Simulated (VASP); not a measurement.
# Si (P6/mmm) in VASP: notebook

Si is run at these levels: PBE; tasks: single point.

All numbers are computed with VASP 6.6.1; they aren't measurements. Logs are shortened: lines on timing, memory, paths and dates and some standing lists are left out, and cuts for length are marked.

## 1. The cell of the first run

It takes space group P6/mmm (No. 191, hexagonal). The conventional cell has a = 2.642 Å, b = 2.642 Å, c = 2.497 Å, α = 90.00°, β = 90.00°, γ = 120.00°. Within 3.3 Å of Si (site symmetry 6/mmm) lie 8 Si at 2.50 to 2.64 Å.

This isn't the form of Si at room conditions, which is diamond.

## 2. Single point, PBE

INCAR

```
ALGO     = Normal         # electronic algorithm
EDIFF    = 1E-7           # SCF threshold, eV
ENCUT    = 520            # plane-wave cutoff, eV
GGA      = PE             # functional
ISIF     = 2              # what is computed and relaxed
ISMEAR   = 0              # smearing method
LASPH    = T              # aspherical terms in the spheres
LCHARG   = F              # write CHGCAR
LREAL    = F              # projectors in reciprocal space
LWAVE    = F              # write WAVECAR
NBANDS   = 8              # bands
NELM     = 100            # most SCF steps
PREC     = Accurate       # precision mode
SIGMA    = 0.15           # smearing width, eV
```

KPOINTS

```
k-points
0
Gamma
  24 24 24
```

POSCAR

```
Si
1.0
    2.6421154114      0.0000000000      0.0000000000
   -1.3210577057      2.2881390660      0.0000000000
    0.0000000000      0.0000000000      2.4969085588
Si
1
Direct
    0.0000000000      0.0000000000      0.0000000000
```

Potentials or basis: VASP PAW PBE potentials, release 64 (Si).

On the command line:

```console
$ cat potpaw_PBE.64/Si/POTCAR > POTCAR
$ mpirun -np 1 vasp_std > vasp.out
```

OUTCAR:

```text
EDIFF = 1E-7
   ENCUT = 520
   GGA = PE
   ISIF = 2
   ISMEAR = 0
   LASPH = T
   LREAL = F
   NELM = 100
   PREC = Accurate

 ion  position               nearest neighbor table
   1  0.000  0.000  0.000-

  LATTYP: Found a hexagonal cell.
 ALAT       =     2.6421154114
 C/A-ratio  =     0.9450414422

  Lattice vectors:

 A1 = (   2.6421154114,   0.0000000000,   0.0000000000)
 A2 = (  -1.3210577057,   2.2881390660,   0.0000000000)
 A3 = (   0.0000000000,   0.0000000000,   2.4969085588)

Analysis of symmetry for initial positions (statically):
=====================================================================
 Subroutine PRICEL returns:
 Original cell was already a primitive cell.

 Routine SETGRP: Setting up the symmetry group for a
 hexagonal supercell.

 Subroutine GETGRP returns: Found 24 space group operations
 (whereof 24 operations were pure point group operations)
 out of a pool of 24 trial point group operations.

The static configuration has the point symmetry D_6h.

Analysis of symmetry for dynamics (positions and initial velocities):
=====================================================================
 Subroutine PRICEL returns:
 Original cell was already a primitive cell.

 Routine SETGRP: Setting up the symmetry group for a
 hexagonal supercell.

 Subroutine GETGRP returns: Found 24 space group operations
 (whereof 24 operations were pure point group operations)
 out of a pool of 24 trial point group operations.

The dynamic configuration has the point symmetry D_6h.

 Subroutine INISYM returns: Found 24 space group operations
 (whereof 24 operations are pure point group operations),
 and found     1 'primitive' translations

----------------------------------------------------------------------------------------

                                     Primitive cell

  volume of cell :      15.0951

  direct lattice vectors                    reciprocal lattice vectors
     2.642115411  0.000000000  0.000000000     0.378484602  0.218518187  0.000000000
    -1.321057706  2.288139066  0.000000000     0.000000000  0.437036374  0.000000000
     0.000000000  0.000000000  2.496908559     0.000000000  0.000000000  0.400495243

  length of vectors
     2.642115411  2.642115411  2.496908559     0.437036374  0.437036374  0.400495243

  position of ions in fractional coordinates (direct lattice)
     0.000000000  0.000000000  0.000000000

  ion indices of the primitive-cell ions
   primitive index   ion index
                 1           1

----------------------------------------------------------------------------------------

 KPOINTS: k-points

Automatic generation of k-mesh.
 Grid dimensions read from file:
 generate k-points for:   24   24   24

 Generating k-lattice:

  Cartesian coordinates                     Fractional coordinates (reciprocal lattice)
     0.015770192  0.009104924  0.000000000     0.041666667  0.000000000  0.000000000
     0.000000000  0.018209849  0.000000000     0.000000000  0.041666667  0.000000000
     0.000000000  0.000000000  0.016687302     0.000000000  0.000000000  0.041666667

  Length of vectors
     0.018209849  0.018209849  0.016687302

  Shift w.r.t. Gamma in fractional coordinates (k-lattice)
     0.000000000  0.000000000  0.000000000

 Subroutine IBZKPT returns following result:
 ===========================================

 Found    793 irreducible k-points:

 Following reciprocal coordinates:
            Coordinates               Weight
  0.000000  0.000000  0.000000      1.000000
  0.041667  0.000000  0.000000      6.000000
  0.083333  0.000000  0.000000      6.000000
  0.125000  0.000000  0.000000      6.000000
  0.166667  0.000000  0.000000      6.000000
  0.208333  0.000000  0.000000      6.000000
[... 16 lines left out ...]
  0.416667  0.041667  0.000000     12.000000
  0.458333  0.041667  0.000000     12.000000
 [... further k-points ...]
   k-points           NKPTS =    793   k-points in BZ     NKDIM =    793   number of bands    NBANDS=      8
   number of dos      NEDOS =    301   number of ions     NIONS =      1
   total plane-waves  NPLWV =   8000
   dimension x,y,z NGX =    20 NGY =   20 NGZ =   20
   dimension x,y,z NGXF=    40 NGYF=   40 NGZF=   40
   ions per type =               1
   NGX,Y,Z   is equivalent  to a cutoff of  12.58, 12.58, 13.32 a.u.
   NGXF,Y,Z  is equivalent  to a cutoff of  25.17, 25.17, 26.63 a.u.
 SYSTEM =  unknown system
   PREC   = accura    normal or accurate (medium, high low for compatibility)
   ISTART =      0    job   : 0-new  1-cont  2-samecut
   ICHARG =      2    charge: 1-file 2-atom 10-const
   ISPIN  =      1    spin polarized calculation?
   LNONCOLLINEAR =      F non collinear calculations
   LSORBIT =      F    spin-orbit coupling
   LASPH  =      T    aspherical Exc in radial PAW
   ENCUT  =  520.0 eV  38.22 Ry    6.18 a.u.   4.91  4.91  4.64*2*pi/ulx,y,z
   NELM   =    100;   NELMIN=  2; NELMDL= -5     # of ELM steps
   EDIFF  = 0.1E-06   stopping-criterion for ELM
   LREAL  =      F    real-space projection
   EDIFFG = 0.1E-05   stopping-criterion for IOM
   NSW    =      0    number of steps for IOM
   IBRION =     -1    ionic relax: 0-MD 1-quasi-New 2-CG
   NFREE  =      0    steps in history (QN), initial steepest desc. (CG)
   ISIF   =      2    stress and relaxation
   ISYM   =      2    0-nonsym 1-usesym 2-fastsym
   POTIM  = 0.5000    time-step for ionic-motion
   TEBEG  =    0.0;   TEEND  =   0.0 temperature during run
   PSTRESS=    0.0 pullay stress
   NELECT =       4.0000    total number of electrons
   NUPDOWN=      -1.0000    fix difference up-down
   EMIN   =  10.00;   EMAX   =-10.00  energy-range for DOS
   EFERMI =   0.00;   METHOD = LEGACY
   ISMEAR =     0;   SIGMA  =   0.15  broadening in eV -4-tet -1-fermi 0-gaus
   EFERMI_NEDOS =   21; number of points for ismear=-14 and -15
   IALGO  =     38    algorithm
   IMIX   =      4    mixing-type and parameters
     AMIX     =   0.40;   BMIX     =  1.00
     AMIX_MAG =   1.60;   BMIX_MAG =  1.00
  volume/ion in A,a.u.               =      15.10       101.87
  Fermi-wavevector in a.u.,A,eV,Ry     =   1.051516  1.987077 15.043770  1.105686
  Thomas-Fermi vector in A             =   2.186562
   LORBIT       =      0    0 simple, 1 ext, 2 COOP (PROOUT), +10 PAW based schemes
   GGA     = PE    functional components
   LHFCALC =     F    Hartree Fock is set to
   AEXX    =    0.0000 exact exchange contribution
   IVDW    =     0    specifies the selected vdW correction
   LEPSILON=     F    determine dielectric tensor
   LRPA    =     F    only Hartree local field effects (RPA)
 non-spin polarized calculation
 Gauss-broadening in eV      SIGMA  =   0.15
  energy-cutoff  :      520.00
  volume of cell :       15.10
 maximum number of plane-waves:       427
 NGX is ok and might be reduce to    20

 number of electron       4.0000000 magnetization

 Free energy of the ion-electron system (eV)
  ---------------------------------------------------
  ext. energy  EPLUGINS =         0.00000000
  ---------------------------------------------------
  free energy    TOTEN  =        -5.11793789 eV

  energy without entropy =       -5.11347163  energy(sigma->0) =       -5.11570476

 E-fermi :   9.3482     XC(G=0): -10.9528

 val. band max:        9.3444400570   @ k =   0.2500   0.0833   0.2500
 cond. band min:       9.3483114169   @ k =   0.3750   0.1667   0.4167
 fundamental gap:      0.0038713600
 Fermi energy:         9.3482190129

 k-point     1 :       0.0000    0.0000    0.0000
  band No.  band energies     occupation
      1      -4.5628      2.00000
      2      16.7632      0.00000
      3      17.0086      0.00000
      4      19.4708      0.00000
      5      19.4708      0.00000
      6      21.5361      0.00000
      7      21.5361      0.00000
      8      26.8437      0.00000

 k-point     2 :       0.0417    0.0000    0.0000
  band No.  band energies     occupation
      1      -4.5148      2.00000
      2      16.5861      0.00000
      3      17.0489      0.00000
      4      19.1023      0.00000
      5      19.1145      0.00000
      6      21.5362      0.00000
      7      21.9879      0.00000
      8      27.3810      0.00000

 k-point     3 :       0.0833    0.0000    0.0000
  band No.  band energies     occupation
      1      -4.3710      2.00000
      2      15.9535      0.00000
      3      17.1697      0.00000
      4      18.4060      0.00000
      5      18.4622      0.00000
      6      21.5104      0.00000
      7      22.9335      0.00000
      8      28.5846      0.00000

 k-point     4 :       0.1250    0.0000    0.0000
  band No.  band energies     occupation
      1      -4.1316      2.00000
      2      14.8114      0.00000
      3      17.3707      0.00000
      4      17.6854      0.00000
      5      17.9674      0.00000
      6      21.5021      0.00000
      7      24.0684      0.00000
      8      29.4108      0.00000

 k-point     5 :       0.1667    0.0000    0.0000
  band No.  band energies     occupation
      1      -3.7970      2.00000
      2      13.3764      0.00000
      3      17.0126      0.00000
      4      17.6055      0.00000
      5      17.6514      0.00000
      6      21.5864      0.00000
      7      25.3179      0.00000
      8      30.1831      0.00000

 k-point     6 :       0.2083    0.0000    0.0000
  band No.  band energies     occupation
      1      -3.3678      2.00000
      2      11.8438      0.00000
      3      16.4079      0.00000
      4      17.2770      0.00000
      5      18.0106      0.00000
      6      21.8054      0.00000
      7      26.6577      0.00000
      8      30.9225      0.00000

 k-point     7 :       0.2500    0.0000    0.0000
  band No.  band energies     occupation
      1      -2.8449      2.00000
      2      10.3047      0.00000
      3      15.8790      0.00000
      4      16.9559      0.00000
      5      18.4467      0.00000
      6      22.1671      0.00000
      7      28.0735      0.00000
      8      29.9288      0.00000
[... 133 lines left out ...]
 k-point    20 :       0.2917    0.0417    0.0000
  band No.  band energies     occupation
      1      -1.8520      2.00000
      2       8.1000      2.00000
      3      14.3074      0.00000
      4      17.4325      0.00000
      5      19.2669      0.00000
      6      23.0118      0.00000
      7      28.1290      0.00000
      8      29.8510      0.00000

 k-point    21 :       0.3333    0.0417    0.0000
  band No.  band energies     occupation
      1      -1.1011      2.00000
      2       6.6863      2.00000
      3      13.9777      0.00000
      4      17.1998      0.00000
      5      19.8753      0.00000
      6      23.6652      0.00000
      7      26.9836      0.00000
      8      30.5283      0.00000

 k-point    22 :       0.3750    0.0417    0.0000
  band No.  band energies     occupation
      1      -0.2640      2.00000
      2       5.3470      2.00000
      3      13.7296      0.00000
      4      17.0135      0.00000
      5      20.5295      0.00000
      6      24.4075      0.00000
      7      25.9166      0.00000
      8      29.7703      0.00000

 k-point    23 :       0.4167    0.0417    0.0000
  band No.  band energies     occupation
      1       0.6492      2.00000
      2       4.0969      2.00000
      3      13.5637      0.00000
      4      16.8842      0.00000
      5      21.1817      0.00000
      6      24.9848      0.00000
      7      25.1926      0.00000
      8      28.8207      0.00000

 k-point    24 :       0.4583    0.0417    0.0000
  band No.  band energies     occupation
      1       1.5737      2.00000
      2       3.0035      2.00000
      3      13.4807      0.00000
      4      16.8182      0.00000
      5      21.6783      0.00000
      6      24.3471      0.00000
      7      25.8597      0.00000
      8      28.0506      0.00000

 [... further k-points ...]
[... 5 lines left out ...]
  --------------------------------------------------------------------------------------
  -------------------------------------------------------------------------------------
  Total        0.0632696      0.0632696     -0.1315590      0.0000000      0.0000000      0.0000000
  in kB        6.7153497      6.7153497    -13.9635050      0.0000000      0.0000000      0.0000000
  external PRESSURE =      -0.1776019 kB  Pullay stress =       0.0000000 kB

 VOLUME and BASIS-vectors are now :
 -----------------------------------------------------------------------------
  energy-cutoff  :      520.00
  volume of cell :       15.10
      direct lattice vectors                 reciprocal lattice vectors
     2.642115411  0.000000000  0.000000000     0.378484602  0.218518187  0.000000000
    -1.321057706  2.288139066  0.000000000     0.000000000  0.437036374  0.000000000
     0.000000000  0.000000000  2.496908559     0.000000000  0.000000000  0.400495243

 POSITION                                       TOTAL-FORCE (eV/Angst)
 -----------------------------------------------------------------------------------
      0.00000      0.00000      0.00000        -0.000000      0.000000      0.000000
 -----------------------------------------------------------------------------------
    total drift:                                0.000000     -0.000000     -0.000000

  FREE ENERGIE OF THE ION-ELECTRON SYSTEM (eV)
  ---------------------------------------------------
  free  energy   TOTEN  =        -5.1179378929 eV

  energy  without entropy=       -5.1134716340  energy(sigma->0) =       -5.11570476
```

It took 61 s on 1 thread of AMD EPYC 7R43 (Zen 3), shared host; peak memory 0.15 GiB.

What came out:

| Item | Value |
| --- | --- |
| Free energy | -5.1179 eV |
| Pressure | 0.0 GPa |
| Band gap on the k mesh | zero (bands 2 and 3 overlap by 11.87 eV) |

Stress tensor (GPa, compression positive):
```
 0.67  0.00  0.00
 0.00  0.67  0.00
 0.00  0.00 -1.40
```

## 3. Single point, PBE

INCAR

```
SYSTEM = Si
ALGO = Normal
EDIFF = 1E-6
ENCUT = 520
GGA = PE
ISIF = 2
ISMEAR = 0
LASPH = .TRUE.
LCHARG = .FALSE.
LREAL = .FALSE.
LWAVE = .FALSE.
NBANDS = 8
NELM = 100
PREC = Accurate
SIGMA = 0.15
```

KPOINTS

```
k-points
0
G
  30 30 26
  0 0 0
```

POSCAR is that of step 2.

Potentials or basis: VASP PAW PBE potentials, release 64 (Si).

On the command line:

```console
$ cat potpaw_PBE.64/Si/POTCAR > POTCAR
$ mpirun -np 1 vasp_std > vasp.out
```

Run time: 88 s. Hardware: 1 thread of AMD EPYC 7R43 (Zen 3), shared host; peak memory 0.19 GiB.

It converged, with:

- Free energy: -5.1182 eV
- Pressure: -0.1 GPa
- Band gap on the k mesh: zero (bands 2 and 3 overlap by 11.87 eV)

Stress tensor (GPa, compression positive):
```
 0.50  0.00  0.00
 0.00  0.50  0.00
 0.00  0.00 -1.29
```

Levels at points of the mesh, in eV from the Fermi level:
```
           k point  band 1  band 2  band 3  band 4  band 5  band 6
(0.00, 0.00, 0.00)  -13.89    7.43    7.68   10.14   10.14   12.20
(0.50, 0.00, 0.00)   -7.54   -6.64    5.07    6.52   12.40   14.88
(0.00, 0.00, 0.50)   -9.19   -7.04   13.57   13.57   14.85   14.85
(0.50, 0.00, 0.50)   -2.92   -2.05   -2.03    1.58    8.57   12.14
```

## 4. Single point, PBE

INCAR

```
ALGO     = Normal         # electronic algorithm
EDIFF    = 1E-6           # SCF threshold, eV
ENCUT    = 520            # plane-wave cutoff, eV
GGA      = PE             # functional
ISIF     = 2              # what is computed and relaxed
ISMEAR   = 0              # smearing method
LASPH    = True           # aspherical terms in the spheres
LCHARG   = True           # write CHGCAR
LELF     = True           # ELF
LREAL    = False          # projectors in reciprocal space
LVHAR    = True         
LWAVE    = False          # write WAVECAR
NBANDS   = 26             # bands
NELM     = 80             # most SCF steps
PREC     = Accurate       # precision mode
SIGMA    = 0.15           # smearing width, eV
```

KPOINTS

```
k-points
0
Gamma
  12 12 12
```

POSCAR

```
Si
1.0
    0.0000000000      0.0000000000      4.9938171177
    5.2842308228      0.0000000001      0.0000000000
   -2.6421154114      4.5762781320      0.0000000000
Si
8
Direct
    0.0000000000      0.0000000000      0.0000000000
    0.5000000000      0.0000000000      0.0000000000
    0.0000000000      0.0000000000      0.5000000000
    0.5000000000      0.0000000000      0.5000000000
    0.0000000000      0.5000000000      0.0000000000
    0.5000000000      0.5000000000      0.0000000000
    0.0000000000      0.5000000000      0.5000000000
    0.5000000000      0.5000000000      0.5000000000
```

On the command line:

```console
$ cat potpaw_PBE.64/Si/POTCAR > POTCAR
$ mpirun -np 1 vasp_std > vasp.out
```

Wall time 5.4 min (1 thread of AMD EPYC 7R43 (Zen 3), shared host); peak memory 0.38 GiB.

It converged, with:

| Quantity | Value |
| --- | --- |
| Free energy | -40.9435 eV |
| Pressure | 0.0 GPa |
| Band gap on the k mesh | zero (bands 16 and 17 overlap by 3.61 eV) |

Stress tensor (GPa, compression positive):
```
 0.67  0.00  0.00
 0.00  0.67  0.00
 0.00  0.00 -1.39
```

Levels at points of the mesh, in eV from the Fermi level:
```
           k point  band 13  band 14  band 15  band 16  band 17  band 18  band 19  band 20
(0.00, 0.00, 0.00)    -2.07    -2.07    -2.07    -2.04    -2.04    -2.04     1.56     1.56
(0.50, 0.00, 0.00)    -5.38    -5.38    -1.18    -1.18     3.96     3.96     3.96     3.96
(0.00, 0.50, 0.00)    -2.53    -2.53    -1.72    -1.72     0.96     0.96     1.84     1.84
(0.50, 0.50, 0.00)    -0.48    -0.48    -0.48    -0.48     0.01     0.01     0.01     0.01
```

## 5. Summary

| cell | k mesh | gap on the mesh (eV) | pressure (GPa) |
| --- | --- | --- | --- |
| a = 2.642, b = 2.642, c = 2.497 Å, angles 90.0, 90.0, 120.0°, 1 atom, atomic positions A | 24 × 24 × 24 | none | 0.0 |
| a = 2.642, b = 2.642, c = 2.497 Å, angles 90.0, 90.0, 120.0°, 1 atom, atomic positions A | 30 × 30 × 26 | none | -0.1 |
| a = 4.994, b = 5.284, c = 5.284 Å, angles 120.0, 90.0, 90.0°, 8 atoms, atomic positions B | 12 × 12 × 12 | none | 0.0 |

Alike in all rows: task single point; level PBE; potentials or basis VASP PAW PBE potentials, release 64 (Si); no spin polarisation; cutoff (eV) 520; smearing gaussian 0.15 eV.

Total energies depend on the potentials used, so only differences within one code and one set of settings carry meaning.
